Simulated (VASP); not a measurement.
Here is a VASP 6.6.1 calculation.

File INCAR:

```
  ALGO = Normal
  EDIFF = 1E-6
  ENCUT = 520
  GGA = PS
  ISIF = 2
  ISMEAR = 0
  LASPH = T
  LCHARG = T
  LELF = T
  LREAL = F
  LVHAR = T
  LWAVE = F
  NBANDS = 7
  NELM = 80
  PREC = Accurate
  SIGMA = 0.15
```

File KPOINTS:

```
k-points
0
Gamma
  18 18 18
```

Contents of POSCAR:

```
Mg
1.0
   -1.9495000000      1.9495000000      1.6301500000
    1.9495000000     -1.9495000000      1.6301500000
    1.9495000000      1.9495000000     -1.6301500000
Mg
1
Direct
    0.0000000000      0.0000000000      0.0000000000
```

Potentials or basis: VASP PAW PBE potentials, release 64 (Mg).

Command:

```sh
$ cat potpaw_PBE.64/Mg/POTCAR > POTCAR
$ mpirun -np 1 vasp_std > vasp.out
```

**Question.** Predict the band gap on the k mesh.

**Answer.** Zero (bands 1 and 2 overlap by 4.29 eV).

**Question.** What does it give for the pressure?

**Answer.** -2.6 GPa.

Stress tensor (GPa, compression positive):
```
-3.06  0.00  0.00
 0.00 -3.06  0.00
 0.00  0.00 -1.71
```

Caveat: the PAW data sets were made with another functional, which shifts forces and pressure a little.

The PBEsol single point behind this took 26 s on one MPI rank of AMD EPYC 9R45 (Zen 5). The host was shared, so the time is rough.
